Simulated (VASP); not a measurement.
Here is a VASP 6.6.1 calculation.

Contents of INCAR:

```
SYSTEM = Th2Te3
ALGO = Normal
EDIFF = 1E-6
ENCUT = 520
GGA = PS
ISIF = 2
ISMEAR = 0
LASPH = .TRUE.
LCHARG = .FALSE.
LREAL = .FALSE.
LWAVE = .FALSE.
NBANDS = 29
NELM = 100
PREC = Accurate
SIGMA = 0.05
```

File KPOINTS:

```
k-points
0
G
  4 4 4
  0 0 0
```

POSCAR

```
Th2Te3
1.0
    4.3981207324      0.0000000000      0.0000000000
   -2.1990603662      3.8088842832      0.0000000000
    0.0000000000      0.0000000000     11.3091863084
Th Te
2 3
Direct
    0.3333333333      0.6666666667      0.1671560997
    0.6666666667      0.3333333333      0.8328439003
    0.0000000000      0.0000000000      0.0000000000
    0.3333333333      0.6666666667      0.6755333186
    0.6666666667      0.3333333333      0.3244666814
```

Potentials or basis: VASP PAW PBE potentials, release 64 (Th, Te).

The run is started by

```bash
$ cat potpaw_PBE.64/Th/POTCAR potpaw_PBE.64/Te/POTCAR > POTCAR
$ mpirun -np 1 vasp_std > vasp.out
```

Question: Predict the band gap on the k mesh.

Answer: 0.11 eV.

Question: Estimate the largest force.

Answer: 0.046 eV/Å.

Forces in eV/Å, atoms in the order of the input:
```
Th   0.000  0.000 -0.046
Th   0.000  0.000  0.046
Te   0.000  0.000  0.000
Te   0.000  0.000 -0.015
Te   0.000  0.000  0.015
```

Caveat: the PAW data sets were made with another functional, which shifts forces and pressure a little; spin-orbit coupling is left out, which moves the levels of the heavy elements. A k mesh can miss the band edges.

The PBEsol single point behind this (5 atoms in its input) took 72 s of wall time on one MPI rank of AMD EPYC 9R45 (Zen 5). The host was shared, so the time is rough.
